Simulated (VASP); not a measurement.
# PtSe2: single point with r2SCAN

The system is PtSe2, a slab with vacuum.

```
Pt Se
1.0
     3.77684    0.00000    0.00000
    -1.88842    3.20671    0.00000
     0.00000    0.00000   30.06206
Pt Se
1 2
Direct
  0.00000 0.00000 0.29938
  0.33531 0.67063 0.34259
  0.66469 0.32937 0.25617
```

This cell differs from its parent crystal: uniaxial x strain +2.0%.

```
Program             : VASP 6.6.1
Task                : single point
Functional          : r2SCAN
Potentials or basis : VASP PAW PBE potentials, release 64 (Pt, Se)
Cutoff              : 520 eV
k mesh              : 12 × 12 × 1
Occupations         : gaussian, width 0.01 eV
Spin                : no spin polarisation
```

```
Largest force          : 0.007 eV/Å
Band gap on the k mesh : 1.55 eV (least direct gap 1.74 eV)
```

Forces on the atoms (eV/Å):
```
Pt   0.000  0.000  0.000
Se   0.000  0.000  0.007
Se   0.000  0.000 -0.007
```

Levels at points of the mesh, in eV from the valence-band top:
| k point | band 7 | band 8 | band 9 | band 10 | band 11 | band 12 | band 13 | band 14 | band 15 | band 16 |
| --- | --- | --- | --- | --- | --- | --- | --- | --- | --- | --- |
| (0.00, 0.00, 0.00) | -2.96 | -1.26 | -0.58 | -0.14 | 0.00 | 3.12 | 3.12 | 5.24 | 5.84 | 6.04 |
| (0.50, 0.00, 0.00) | -2.52 | -2.41 | -2.08 | -1.89 | -1.46 | 2.53 | 2.90 | 5.15 | 6.85 | 8.32 |
| (0.00, 0.50, 0.00) | -2.49 | -2.41 | -2.06 | -2.01 | -1.35 | 2.59 | 2.85 | 5.02 | 6.69 | 8.37 |

It took 18 min on 1 thread of Intel(R) Xeon(R) Platinum 8488C (Sapphire Rapids) (shared host), peak memory 0.65 GiB.

Caveat: the cell differs from its parent crystal (uniaxial x strain +2.0%); the PAW data sets were made with another functional, which shifts forces and pressure a little; spin-orbit coupling is left out, which moves the levels of the heavy elements.
